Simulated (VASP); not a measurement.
A run of VASP 6.6.1:

File POSCAR:

```
C
1.0
    0.0000000000      3.5538030000      3.5538030000
    3.5538030000      0.0000000000      3.5538030000
    5.3307040000      5.3307040000      0.0000000000
C
25
Direct
    0.0032660000      0.0011430000      0.9917450000
    0.0001340000      0.9998050000      0.6621850000
    0.4971720000      0.4951740000      0.3203890000
    0.1247270000      0.1232080000      0.0800470000
    0.1271950000      0.1260160000      0.7454880000
    0.6542840000      0.6497500000      0.3421120000
    0.9994500000      0.9975100000      0.3273460000
    0.5051440000      0.5029980000      0.9976090000
    0.4659370000      0.4663580000      0.7279570000
    0.1269170000      0.1252760000      0.4073430000
    0.6219680000      0.6202190000      0.0817540000
    0.6250580000      0.6236930000      0.7634590000
    0.9915550000      0.4976270000      0.0007740000
    0.4985740000      0.0218180000      0.3108650000
    0.0039020000      0.4957960000      0.6638120000
    0.1377590000      0.6276350000      0.0701430000
    0.6272630000      0.1242280000      0.4121750000
    0.1099450000      0.6233540000      0.7585990000
    0.4991730000      0.9901120000      0.0007650000
    0.0246290000      0.4967420000      0.3097450000
    0.4971510000      0.0026970000      0.6639580000
    0.6296670000      0.1349720000      0.0705990000
    0.1261500000      0.6254100000      0.4120080000
    0.6238980000      0.1098670000      0.7584610000
    0.6143420000      0.6142830000      0.5304740000
```

Contents of INCAR.step1:

```
PREC     = Accurate       # precision mode
ENCUT    = 580            # plane-wave cutoff, eV
ISMEAR   = -1             # smearing method
SIGMA    = 0.05           # smearing width, eV
LREAL    = False          # projectors in reciprocal space
LASPH    = True           # aspherical terms in the spheres
NELM     = 200            # most SCF steps
ISPIN    = 2              # spin polarisation
MAGMOM   = 0 0 0.167 0 0 0.167 0 0 0.167 0 0 0 0 0.167 0 0 0 0 0 0.167 0 0 0 0 0.167 # initial moments
NBANDS   = 72             # bands
NELECT   = 99.0         
ISYM     = 0            
GGA      = PE             # functional
ALGO     = Normal         # electronic algorithm
EDIFF    = 1E-5           # SCF threshold, eV
LWAVE    = True           # write WAVECAR
LCHARG   = False          # write CHGCAR
GGA_COMPAT= False
```

File INCAR.step2:

```
PREC     = Accurate       # precision mode
ENCUT    = 580            # plane-wave cutoff, eV
EDIFF    = 1E-6           # SCF threshold, eV
ISMEAR   = -1             # smearing method
SIGMA    = 0.05           # smearing width, eV
LREAL    = False          # projectors in reciprocal space
LASPH    = True           # aspherical terms in the spheres
NELM     = 200            # most SCF steps
ALGO     = Normal         # electronic algorithm
ISIF     = 2              # what is computed and relaxed
LWAVE    = False          # write WAVECAR
LCHARG   = False          # write CHGCAR
ISPIN    = 2              # spin polarisation
MAGMOM   = 0 0 0.167 0 0 0.167 0 0 0.167 0 0 0 0 0.167 0 0 0 0 0 0.167 0 0 0 0 0.167 # initial moments
LORBIT   = 11             # projections on sites
METAGGA  = R2SCAN         # meta-GGA
LMIXTAU  = True         
NBANDS   = 72             # bands
NELECT   = 99.0         
ISYM     = 0            
ISTART   = 1            
GGA_COMPAT= False
```

Contents of KPOINTS:

```
Automatic mesh
0
Gamma
  1 1 1
  0.25 0.25 0.25
```

Potentials or basis: VASP PAW PBE potentials, release 64 (C).

Run with:

```bash
$ cat potpaw_PBE.64/C/POTCAR > POTCAR
$ cp INCAR.step1 INCAR
$ mpirun -np 1 vasp_std > vasp.out
$ cp INCAR.step2 INCAR
$ mpirun -np 1 vasp_std > vasp.out
```

Hardware: 1 thread of Intel Xeon 8481C, on a shared host.

**Question.** Estimate the wall time of this run.

**Answer.** Wall time 4.3 min on 1 thread of Intel Xeon 8481C, with other jobs on the host, peak memory 0.39 GiB. Counts: k points 1.
